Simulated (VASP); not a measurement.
# LiCl (Fm-3m) in VASP: settings compared, part 2 of 2

VASP 6.6.1. The steps go on from the part before.

## (4) Relaxation of cell and atoms, r2SCAN

This run uses another cell than the first one, of 18.90 Å³/atom.

Input file POSCAR:

```
LiCl
1.0
    0.0000000000      2.6634960000      2.6634960000
    2.6634960000      0.0000000000      2.6634960000
    2.6634960000      2.6634960000      0.0000000000
Cl Li
1 1
Direct
    0.5000000000      0.5000000000      0.5000000000
    0.0000000000      0.0000000000      0.0000000000
```

Input file INCAR.step1:

```
SYSTEM = LiCl
PREC     = Accurate       ! precision mode
ENCUT    = 830            ! plane-wave cutoff, eV
ISMEAR   = 1              ! smearing method
SIGMA    = 0.005          ! smearing width, eV
LREAL    = .FALSE.        ! projectors in reciprocal space
LASPH    = .TRUE.         ! aspherical terms in the spheres
NELM     = 120            ! most SCF steps
GGA      = PE             ! functional
ALGO     = Normal         ! electronic algorithm
EDIFF    = 1E-5           ! SCF threshold, eV
LWAVE    = .TRUE.         ! write WAVECAR
LCHARG   = .FALSE.        ! write CHGCAR
GGA_COMPAT= .FALSE.      
IBRION   = 2              ! ionic algorithm
ISIF     = 3              ! what is computed and relaxed
EDIFFG   = -0.005         ! ionic threshold
NELMIN   = 4            
NSW      = 100            ! ionic steps
```

Input file INCAR.step2:

```
SYSTEM = LiCl
PREC     = Accurate       ! precision mode
ENCUT    = 830            ! plane-wave cutoff, eV
EDIFF    = 1E-7           ! SCF threshold, eV
ISMEAR   = 1              ! smearing method
SIGMA    = 0.005          ! smearing width, eV
LREAL    = .FALSE.        ! projectors in reciprocal space
LASPH    = .TRUE.         ! aspherical terms in the spheres
NELM     = 120            ! most SCF steps
ALGO     = Normal         ! electronic algorithm
ISIF     = 3              ! what is computed and relaxed
LWAVE    = .FALSE.        ! write WAVECAR
LCHARG   = .FALSE.        ! write CHGCAR
METAGGA  = R2SCAN         ! meta-GGA
LMIXTAU  = .TRUE.       
IBRION   = 2              ! ionic algorithm
NSW      = 60             ! ionic steps
EDIFFG   = -0.01          ! ionic threshold
ISTART   = 1            
GGA_COMPAT= .FALSE.      
NELMIN   = 4
```

Input file KPOINTS:

```
regular mesh
0
G
  6 6 6
  0 0 0
```

Potentials or basis: VASP PAW PBE potentials, release 64 (Cl, Li_sv).

Run with:

```bash
$ cat potpaw_PBE.64/Cl/POTCAR potpaw_PBE.64/Li_sv/POTCAR > POTCAR
$ cp INCAR.step1 INCAR
$ mpirun -np 1 vasp_std > vasp.out
$ cp INCAR.step2 INCAR
$ mpirun -np 1 vasp_std > vasp.out
```

OUTCAR:

```text
SYSTEM = LiCl
   PREC = Accurate
   ENCUT = 830
   EDIFF = 1E-7
   ISMEAR = 1
   LREAL = .FALSE.
   LASPH = .TRUE.
   NELM = 120
   ISIF = 3
   METAGGA = R2SCAN
   IBRION = 2
   NSW = 60
   EDIFFG = -0.01
   ISTART = 1
   NELMIN = 4

 ion  position               nearest neighbor table
   1  0.500  0.500  0.500-
   2  0.000  0.000  0.000-

  LATTYP: Found a face centered cubic cell.
 ALAT       =     5.3269920000

  Lattice vectors:

 A1 = (   0.0000000000,   2.6634960000,   2.6634960000)
 A2 = (   2.6634960000,   0.0000000000,   2.6634960000)
 A3 = (   2.6634960000,   2.6634960000,   0.0000000000)

Analysis of symmetry for initial positions (statically):
=====================================================================
 Subroutine PRICEL returns:
 Original cell was already a primitive cell.

 Routine SETGRP: Setting up the symmetry group for a
 face centered cubic supercell.

 Subroutine GETGRP returns: Found 48 space group operations
 (whereof 48 operations were pure point group operations)
 out of a pool of 48 trial point group operations.

The static configuration has the point symmetry O_h .

Analysis of symmetry for dynamics (positions and initial velocities):
[... 158 lines left out ...]
  -------------------------------------------------------------------------------------
  Total       -0.8307454     -0.8307454     -0.8307454      0.0000000      0.0000000      0.0000000
  in kB      -35.2202467    -35.2202467    -35.2202467      0.0000000      0.0000000      0.0000000
  external PRESSURE =     -35.2202467 kB  Pullay stress =       0.0000000 kB
[... 23 lines left out ...]
--------------------------------------- Ionic step        2  -------------------------------------------

 number of electron       9.9999998 magnetization

 E-fermi :  -0.1097     XC(G=0):  -8.9196

 val. band max:       -0.1951994972   @ k =   0.0000   0.0000   0.0000
 cond. band min:       6.7881334547   @ k =   0.0000   0.0000   0.0000
 fundamental gap:      6.9833329519
 Fermi energy:        -0.1096694039

 k-point     1 :       0.0000    0.0000    0.0000
  band No.  band energies     occupation
      1     -45.0973      2.00000
      2     -13.9975      2.00000
      3      -0.1952      2.00000
      4      -0.1952      2.00000
      5      -0.1952      2.00000
      6       6.7881      0.00000
      7      12.4224      0.00000
      8      12.4224      0.00000
      9      12.4224      0.00000
[... 249 lines left out ...]
--------------------------------------- Ionic step        4  -------------------------------------------

 number of electron      10.0000002 magnetization

 Free energy of the ion-electron system (eV)
  ---------------------------------------------------
  ext. energy  EPLUGINS =         0.00000000
  ---------------------------------------------------
  free energy    TOTEN  =       -12.58980320 eV

  energy without entropy =      -12.58980320  energy(sigma->0) =      -12.58980320

 E-fermi :   0.4694     XC(G=0):  -9.2767

 val. band max:        0.3769741062   @ k =   0.0000   0.0000   0.0000
 cond. band min:       7.8318887471   @ k =   0.0000   0.0000   0.0000
 fundamental gap:      7.4549146409
 Fermi energy:         0.4694395199

 k-point     1 :       0.0000    0.0000    0.0000
  band No.  band energies     occupation
      1     -44.3919      2.00000
      2     -13.6964      2.00000
      3       0.3770      2.00000
      4       0.3770      2.00000
      5       0.3770      2.00000
      6       7.8319      0.00000
      7      13.0601      0.00000
      8      13.0601      0.00000
      9      13.0601      0.00000
[... 207 lines left out ...]
  FREE ENERGIE OF THE ION-ELECTRON SYSTEM (eV)
  ---------------------------------------------------
  free  energy   TOTEN  =       -12.5898031970 eV

  energy  without entropy=      -12.5898031970  energy(sigma->0) =      -12.58980320

 reached required accuracy - stopping structural energy minimisation
```

OUTCAR.step1:

```text
SYSTEM = LiCl
   PREC = Accurate
   ENCUT = 830
   ISMEAR = 1
   LREAL = .FALSE.
   LASPH = .TRUE.
   NELM = 120
   GGA = PE
   EDIFF = 1E-5
   IBRION = 2
   ISIF = 3
   EDIFFG = -0.005
   NELMIN = 4
   NSW = 100
[... 504 lines left out ...]
 Fermi energy:         0.5811373512

 k-point     1 :       0.0000    0.0000    0.0000
  band No.  band energies     occupation
      1     -43.0346      2.00000
      2     -12.8611      2.00000
      3       0.4994      2.00000
      4       0.4994      2.00000
      5       0.4994      2.00000
      6       6.7708      0.00000
      7      12.4294      0.00000
      8      12.4294      0.00000
      9      12.4294      0.00000
[... 207 lines left out ...]
  FREE ENERGIE OF THE ION-ELECTRON SYSTEM (eV)
  ---------------------------------------------------
  free  energy   TOTEN  =        -7.3835349115 eV

  energy  without entropy=       -7.3835349115  energy(sigma->0) =       -7.38353491

 reached required accuracy - stopping structural energy minimisation
```

Run time: 4.7 min. Hardware: 1 thread of Intel Xeon (Emerald Rapids), shared host; peak memory 0.22 GiB.

What came out:

```yaml
Free_energy: -12.5898 eV
Relaxed_volume: 16.46 Å³/atom
Relaxed_cell: a = 3.597 Å, b = 3.597 Å, c = 3.597 Å, α = 60.00°, β = 60.00°, γ = 60.00°
Space_group_after_relaxing_to_0.1_Å: Fm-3m (No. 225)
Energy_gained_by_relaxing: 32.4 meV/atom
Ionic_steps: 4
Pressure_after_relaxing: 0.1 GPa
Band_gap_on_the_k_mesh: 7.45 eV
```

The path:
```tsv
step	energy change (eV)	largest force (eV/Å)	pressure (GPa)	volume (Å³)
1	0.0000	0.0000	-3.52	37.79
2	-0.0426	0.0000	-2.42	35.56
3	-0.0632	0.0000	-0.64	33.57
4	-0.0647	0.0000	0.07	32.92
```

Final structure:
```
CELL_PARAMETERS angstrom
0.00000 2.54370 2.54370
2.54370 0.00000 2.54370
2.54370 2.54370 0.00000
ATOMIC_POSITIONS crystal
Cl 0.50000 0.50000 0.50000
Li 0.00000 0.00000 0.00000
```

Levels at points of the mesh, in eV from the valence-band top:
```
           k point  band 2  band 3  band 4  band 5  band 6  band 7  band 8  band 9
(0.00, 0.00, 0.00)  -14.07    0.00    0.00    0.00    7.45   12.68   12.68   12.68
(0.50, 0.00, 0.00)  -13.46   -2.94   -0.28   -0.28    7.56   10.32   10.32   14.48
(0.50, 0.50, 0.00)  -13.19   -3.05   -1.17   -1.17    8.82    8.89   13.80   15.62
```

Caveat: the PAW data sets were made with another functional, which shifts forces and pressure a little. A k mesh can miss the band edges.

## (5) Overview

| task | level | cell | cutoff (eV) | smearing | gap on the mesh (eV) | pressure (GPa) |
| --- | --- | --- | --- | --- | --- | --- |
| single point | r2SCAN | a = 3.615 Å, angles 60.0°, 2 atoms | 830 | methfessel-paxton 0.005 eV | 7.36 | -0.5 |
| single point | RPBE | a = 3.718 Å, angles 60.0°, 2 atoms | 750 | methfessel-paxton 0.01 eV | 6.20 | -0.2 |
| relaxation of cell and atoms | r2SCAN | relaxed from a = 3.767 Å, angles 60.0°, 2 atoms | 830 | methfessel-paxton 0.005 eV | 7.45 | 0.1 |

Alike in all rows: potentials or basis VASP PAW PBE potentials, release 64 (Cl, Li_sv); no spin polarisation; k mesh 6 × 6 × 6.

Caveats: the PAW data sets were made with another functional, which shifts forces and pressure a little.

Total energies depend on the potentials used, so only differences within one code and one set of settings carry meaning.
